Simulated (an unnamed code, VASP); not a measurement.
One calculation of FeS2, two programs

File INCAR:

```
SYSTEM = FeS2
PREC = Accurate
ENCUT = 600
EDIFF = 1E-6
ISMEAR = 0
SIGMA = 0.01
LREAL = .False.
LASPH = .True.
NELM = 120
ALGO = Normal
ISIF = 2
LWAVE = .False.
LCHARG = .True.
GGA = CA
LELF = .True.
LVHAR = .True.
NBANDS = 29
GGA_COMPAT = .False.
```

Contents of KPOINTS:

```
Automatic mesh
0
Gamma
  6 6 8
  0 0 0
```

File POSCAR:

```
FeS2
1.0
    4.4308097358      0.0000000000      0.0000000000
    0.0000000000      5.4005600319      0.0000000000
    0.0000000000      0.0000000000      3.3792372752
Fe S
2 4
Direct
    0.5000000000      0.5000000000      0.5000000000
    0.0000000000      0.0000000000      0.0000000000
    0.2990462953      0.8778423373      0.5000000000
    0.7009537047      0.1221576627      0.5000000000
    0.2009537047      0.3778423373      0.0000000000
    0.7990462953      0.6221576627      0.0000000000
```

Input for the unnamed code:

```yaml
crystal:
  lattice:
    - [4.4308097358, 0.0, 0.0]
    - [0.0, 5.4005600319, 0.0]
    - [0.0, 0.0, 3.3792372752]
  atoms:
    - { symbol: Fe, position: [0.5, 0.5, 0.5] }
    - { symbol: Fe, position: [0.0, 0.0, 0.0] }
    - { symbol: S, position: [0.2990462953, 0.8778423373, 0.5] }
    - { symbol: S, position: [0.7009537047, 0.1221576627, 0.5] }
    - { symbol: S, position: [0.2009537047, 0.3778423373, 0.0] }
    - { symbol: S, position: [0.7990462953, 0.6221576627, 0.0] }
kpoints:
  mp_grid: { grid: [6, 6, 8] }
  band_path:
    path:
      - [0.0, 0.0, 0.0]
      - [0.5, 0.0, 0.0]
      - [0.5, 0.5, 0.0]
      - [0.0, 0.5, 0.0]
      - [0.0, 0.0, 0.5]
      - [0.5, 0.0, 0.5]
      - [0.5, 0.5, 0.5]
      - [0.0, 0.5, 0.5]
      - [0.414062, 0.0, 0.0]
      - [0.0, 0.5, 0.35]
    npoints: 1
hamiltonian:
  xc: lda
scf:
  occupations: { method: fixed }
  n_extra_bands: 5
output:
  forces: true
  stress: true
  eigenvalues: true
```

Alike in both runs: task single point; functional LDA; k mesh 6 × 6 × 8; no spin polarisation.

|  | VASP | unnamed code |
| --- | --- | --- |
| version | VASP 6.6.1 | unnamed code |
| potentials or method | VASP PAW LDA potentials, release 64 (Fe, S) | plane waves, PAW |
| plane-wave cutoff (eV) | 600 | 420 |
| occupations | gaussian, width 0.01 eV | fixed |
| valence electrons in the cell | 40 | 56 |

VASP gave:

| Property | Result |
| --- | --- |
| gap on the k mesh at the Fermi level (eV) | 0.75 |
| pressure (GPa) | -9.7 |
| traceless stress, the component that is largest in VASP (GPa) | -0.42 |
| rms of the force components (eV/Å) | 0.224 |

Question: What did the unnamed code give for the same quantities?

Answer: gap on the k mesh at the Fermi level (eV): 0.76; pressure (GPa): -10.0; traceless stress, the component that is largest in VASP (GPa): -0.54; rms of the force components (eV/Å): 0.258.

LDA's correlation is that of Perdew and Zunger in VASP and of Perdew and Wang (1992) in the unnamed code. Atom by atom the forces differ by 0.034 eV/Å (rms over components). VASP's potentials hold 40 valence electrons a cell and the unnamed code's 56, so a difference there can come from the potentials and not from the codes.

Cost of the runs:

|  | unnamed code | VASP |
| --- | --- | --- |
| wall time | 4.5 s | not given |
| run on | 4 threads | 1 core |
| processor | Arm Neoverse V2 | Intel Xeon Platinum 8488C (Sapphire Rapids) |
| launch command | `dft run input.yaml --threads 4 --pin off --max-ram 7372MiB --backend cpu --events-out ev --progress --plain --runs-dir out` | `mpirun -np 1 vasp_std > vasp.out` |

Each time is that of a single run on a shared host, so it is rough. A time includes anything else that the run computed. The unnamed code was a development build.
